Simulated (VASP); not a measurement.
AgB2: relaxation of shape and atoms at fixed volume with BLYP+D3(BJ)

The system is AgB2.

```
Ag B
1.0
     2.84426    0.00000    0.00000
    -1.42213    2.46320    0.00000
     0.00000    0.00000    3.60454
Ag B
1 2
Direct
  0.00000 0.00000 0.00000
  0.33333 0.66667 0.50000
  0.66667 0.33333 0.50000
```

- Program: VASP 6.6.1
- Task: relaxation of shape and atoms at fixed volume
- Functional: BLYP
- Dispersion: D3(BJ)
- Potentials or basis: VASP PAW PBE potentials, release 64 (Ag, B)
- Cutoff: 600 eV
- k mesh: 10 × 10 × 8
- Occupations: gaussian, width 0.05 eV
- Spin: no spin polarisation
- Dipole correction: no
- Further INCAR settings: ALGO = Normal; EDIFF = 1e-06; IBRION = 2; EDIFFG = -0.02; NSW = 60; ISIF = 4

```
Energy gained by relaxing  : 2.8 meV/atom
Ionic steps                : 3
Pressure after relaxing    : 51.7 GPa
Band gap on the k mesh     : zero (an odd number of electrons rules out a gap without spin polarisation)
Dispersion energy per atom : -0.909 eV
```

Stress tensor (GPa, compression positive):
```
51.75  0.00  0.00
 0.00 51.75  0.00
 0.00  0.00 51.60
```

Step by step:
| step | energy change (eV) | largest force (eV/Å) | pressure (GPa) | volume (Å³) |
| --- | --- | --- | --- | --- |
| 1 | 0.0000 | 0.0000 | 50.60 | 25.25 |
| 2 | -0.0075 | 0.0000 | 51.33 | 25.25 |
| 3 | -0.0083 | 0.0000 | 51.70 | 25.25 |

Final structure:
```
CELL_PARAMETERS angstrom
2.82145 0.00000 0.00000
-1.41073 2.44345 0.00000
0.00000 0.00000 3.66304
ATOMIC_POSITIONS crystal
Ag 0.00000 0.00000 0.00000
B 0.33333 0.66667 0.50000
B 0.66667 0.33333 0.50000
```

Levels at points of the mesh, in eV from the Fermi level:
| k point | band 6 | band 7 | band 8 | band 9 | band 10 | band 11 |
| --- | --- | --- | --- | --- | --- | --- |
| (0.00, 0.00, 0.00) | -4.61 | -4.61 | 1.28 | 1.28 | 2.89 | 8.02 |
| (0.50, 0.00, 0.00) | -3.82 | -2.76 | -2.44 | 2.54 | 3.91 | 4.65 |
| (0.00, 0.00, 0.50) | -4.88 | -4.88 | 0.68 | 0.68 | 9.60 | 9.93 |
| (0.50, 0.00, 0.50) | -3.81 | -3.59 | -2.25 | -0.22 | 1.77 | 7.42 |

Wall time 52 s on 1 thread of Intel Xeon 8481C (shared host), peak memory 0.18 GiB.

Caveat: the PAW data sets were made with another functional, which shifts forces and pressure a little; an odd number of electrons without spin polarisation forces a metal; a magnetic or distorted state may lie lower.
